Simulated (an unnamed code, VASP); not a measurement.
**Two plane-wave programs on BeRuF6**

The input INCAR:

```
  PREC = Accurate
  ENCUT = 600
  EDIFF = 1E-6
  ISMEAR = 0
  SIGMA = 0.1
  LREAL = F
  LASPH = T
  NELM = 150
  ALGO = Fast
  ISIF = 3
  LWAVE = F
  LCHARG = F
  ISPIN = 2
  MAGMOM = 0 1 0 0 0 0 0 0
  LORBIT = 11
  LMAXMIX = 4
  GGA = PE
  IBRION = 2
  NSW = 90
  EDIFFG = -0.04
```

The input KPOINTS:

```
Automatic mesh
0
Gamma
  4 4 4
```

POSCAR

```
BeRuF6
1.0
    0.0000000000      3.5190000000      3.5190000000
    3.5190000000      0.0000000000      3.5190000000
    3.5190000000      3.5190000000      0.0000000000
Be Ru F
1 1 6
Direct
    0.5000000000      0.5000000000      0.5000000000
    0.0000000000      0.0000000000      0.0000000000
    0.7500000000      0.2500000000      0.2500000000
    0.2500000000      0.7500000000      0.7500000000
    0.2500000000      0.7500000000      0.2500000000
    0.7500000000      0.2500000000      0.7500000000
    0.2500000000      0.2500000000      0.7500000000
    0.7500000000      0.7500000000      0.2500000000
```

Input for the unnamed code:

```yaml
crystal:
  lattice:
    - [0.0, 3.519, 3.519]
    - [3.519, 0.0, 3.519]
    - [3.519, 3.519, 0.0]
  atoms:
    - { symbol: Be, position: [0.5, 0.5, 0.5] }
    - { symbol: Ru, position: [0.0, 0.0, 0.0], spin: 1.0 }
    - { symbol: F, position: [0.75, 0.25, 0.25] }
    - { symbol: F, position: [0.25, 0.75, 0.75] }
    - { symbol: F, position: [0.25, 0.75, 0.25] }
    - { symbol: F, position: [0.75, 0.25, 0.75] }
    - { symbol: F, position: [0.25, 0.25, 0.75] }
    - { symbol: F, position: [0.75, 0.75, 0.25] }
basis:
  ecutwfc: 420
kpoints:
  mp_grid: { grid: [4, 4, 4] }
hamiltonian:
  xc: pbe
scf:
  occupations: { method: gaussian, width: 0.1 }
  lower_state_search: "off"
output:
  forces: true
  stress: true
  eigenvalues: true
  populations: true
magnetization:
  spin_polarized: true
relax:
  adjacent_minimum: "off"
  f_tol: 0.04
  max_steps: 70
  cell: { stress_tol: 0.4 }
```

Alike in both runs: task relaxation of cell and atoms; functional PBE; k mesh 4 × 4 × 4; occupations gaussian, width 0.1 eV; collinear spin.

|  | VASP | unnamed code |
| --- | --- | --- |
| version | VASP 6.6.1 | unnamed code |
| potentials or method | VASP PAW PBE potentials, release 64 (Be, Ru_pv, F) | scalar-relativistic, plane waves, PAW |
| plane-wave cutoff (eV) | 600 | 420 |
| valence electrons in the cell | 58 | 60 |

|  | VASP | unnamed code | unnamed code less VASP |
| --- | --- | --- | --- |
| gap on the k mesh at the Fermi level, each at its own relaxed structure (eV) | none | none | - |
| net moment per atom (μB) | 0.25 | 0.25 | 0.000 |
| size of the moment on the site where the two differ most (μB) | 1.47 | 1.10 | -0.369 |
| relaxed volume (Å³/atom) | 12.62 | 12.60 | -0.017 |
| relaxed length of the cell vector where the two differ most in proportion (Å) | 5.226 | 5.224 | -0.0023 |

Site moments also hang on the region over which each program counts them. A gap of «none» marks a metal or a gap that the smearing closes. VASP's potentials hold 58 valence electrons a cell and the unnamed code's 60, so a difference there can come from the potentials and not from the codes.

The k mesh is coarse, so the values compare programs but aren't converged. Noted on VASP's run: the volume moved by over 15 %.

Run times:

|  | unnamed code | VASP |
| --- | --- | --- |
| wall time | 27 s | not given |
| run on | 1 thread | 1 core |
| processor | Arm Neoverse V2 | virtual AMD Turin |
| launch command | `dft run input.yaml --threads 1 --pin off --max-ram 2048MiB --backend cpu --events-out ev --progress --plain --runs-dir out` | `mpirun -np 1 vasp_std > vasp.out` |

Each time is that of a single run on a host shared with other jobs, which can slow it. The unnamed code's time covers its whole relaxation, of 8 steps. The unnamed code was a development build. These times show the scale of the cost.
